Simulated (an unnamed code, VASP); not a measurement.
**Two plane-wave programs on Sb**

```
Sb
1.0
     7.17325    0.00000    0.00000
    -3.58662    6.21221    0.00000
     0.00000    0.00000   21.65000
Sb
6
Direct
  0.66667 0.66667 0.59885
  0.33345 0.99982 0.59885
  0.00030 0.33342 0.59885
  0.33351 0.33319 0.67403
  0.99999 0.66660 0.67402
  0.66692 0.00012 0.67403
```

Alike in both runs: task single point; functional PBE; k mesh 6 × 6 × 1; occupations gaussian, width 0.04 eV; no spin polarisation.

|  | VASP | unnamed code |
| --- | --- | --- |
| version | VASP 6.6.1 | unnamed code |
| potentials or method | VASP PAW PBE potentials, release 64 (Sb) | scalar-relativistic, plane waves, PAW |
| plane-wave cutoff (eV) | 400 | 420 |
| valence electrons in the cell | 30 | 90 |

The unnamed code gave:

- gap on the k mesh at the Fermi level (eV): 1.35
- least direct gap on the mesh (eV): 1.56
- rms of the force components (eV/Å): 0.003

**Question.** Estimate VASP's values.

**Answer.** gap on the k mesh at the Fermi level (eV): 1.36; least direct gap on the mesh (eV): 1.53; rms of the force components (eV/Å): 0.045.

Atom by atom the forces differ by 0.048 eV/Å (rms over components). VASP's potentials hold 30 valence electrons a cell and the unnamed code's 90, so a difference there can come from the potentials and not from the codes.

Spin-orbit coupling is off throughout.

Cost of the runs:

|  | VASP | unnamed code |
| --- | --- | --- |
| wall time | not given | 39 s |
| run on | 1 core | 2 threads |
| processor | virtual AMD Turin | AMD EPYC 7R13 (Zen 3) |
| launch command | `mpirun -np 1 vasp_std > vasp.out` | `dft run input.yaml --threads 2 --pin off --max-ram 32768MiB --backend cpu --events-out ev --progress --plain --runs-dir out` |

Each time is that of a single run on a host shared with other jobs, which can slow it. A time includes anything else that the run computed. The unnamed code was a development build. These times show the scale of the cost.
